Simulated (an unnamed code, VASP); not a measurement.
**Fe3N: VASP beside the unnamed code**

File INCAR:

```
SYSTEM = Fe3N
ALGO = Normal
EDIFF = 1E-6
ENCUT = 600
GGA_COMPAT = .FALSE.
ISIF = 2
ISMEAR = 0
LASPH = .TRUE.
LCHARG = .TRUE.
LELF = .TRUE.
LREAL = .FALSE.
LVHAR = .TRUE.
LWAVE = .FALSE.
NBANDS = 39
NELM = 120
PREC = Accurate
SIGMA = 0.05
```

File KPOINTS:

```
k-points
0
G
  5 5 5
  0 0 0
```

The input POSCAR:

```
Fe3N
1.0
    4.7160018200      0.0000000000      0.0000000000
   -2.3580009100      4.0841773800      0.0000000000
    0.0000000000      0.0000000000      4.3940000000
Fe N
6 2
Direct
    0.0000000000      0.6665500000      0.0000000000
    0.3334500000      0.3334500000      0.0000000000
    0.6665500000      0.0000000000      0.0000000000
    0.3334500000      0.0000000000      0.5000000000
    0.6665500000      0.6665500000      0.5000000000
    0.0000000000      0.3334500000      0.5000000000
    0.3333333300      0.6666666700      0.2500000000
    0.6666666700      0.3333333300      0.7500000000
```

Input for the unnamed code:

```yaml
crystal:
  lattice:
    - [4.71600182, 0.0, 0.0]
    - [-2.35800091, 4.08417738, 0.0]
    - [0.0, 0.0, 4.394]
  atoms:
    - { symbol: Fe, position: [0.0, 0.66655, 0.0] }
    - { symbol: Fe, position: [0.33345, 0.33345, 0.0] }
    - { symbol: Fe, position: [0.66655, 0.0, 0.0] }
    - { symbol: Fe, position: [0.33345, 0.0, 0.5] }
    - { symbol: Fe, position: [0.66655, 0.66655, 0.5] }
    - { symbol: Fe, position: [0.0, 0.33345, 0.5] }
    - { symbol: "N", position: [0.33333333, 0.66666667, 0.25] }
    - { symbol: "N", position: [0.66666667, 0.33333333, 0.75] }
hamiltonian:
  xc: lda
  pseudopotentials: { kind: paw }
basis:
  ecutwfc: 420
kpoints:
  mp_grid: { grid: [5, 5, 5] }
scf:
  occupations: { method: gaussian, width: 0.05 }
  lower_state_search: "off"
output:
  forces: true
  stress: true
```

Alike in both runs: task single point; functional LDA; k mesh 5 × 5 × 5; occupations gaussian, width 0.05 eV; no spin polarisation.

```csv
,VASP,unnamed code
version,VASP 6.6.1,unnamed code
potentials or method,"VASP PAW LDA potentials, release 64 (Fe, N)","PAW, plane waves, scalar-relativistic"
plane-wave cutoff (eV),600,420
valence electrons in the cell,58,106
```

The unnamed code gave:

```
rms of the force components (eV/Å) : 0.116
```

Question: Which values does VASP return?

Answer: rms of the force components (eV/Å): 0.091.

LDA's correlation is that of Perdew and Zunger in VASP and of Perdew and Wang (1992) in the unnamed code. Atom by atom the forces differ by 0.026 eV/Å (rms over components). VASP's potentials hold 58 valence electrons a cell and the unnamed code's 106, so a difference there can come from the potentials and not from the codes.

Run times:

|  | VASP | unnamed code |
| --- | --- | --- |
| wall time | not given | 2.9 s |
| run on | 1 core | 2 threads |
| processor | Intel Xeon 8259CL | Intel Xeon 6975P-C (Granite Rapids) |
| launch command | `mpirun -np 1 vasp_std > vasp.out` | `dft run input.yaml --threads 2 --pin off --max-ram 5120MiB --backend cpu --events-out ev --progress --plain --runs-dir out` |

Each time is that of a single run on a shared host, so it is rough. A time includes anything else that the run computed. The unnamed code was a development build. These times show the scale of the cost.
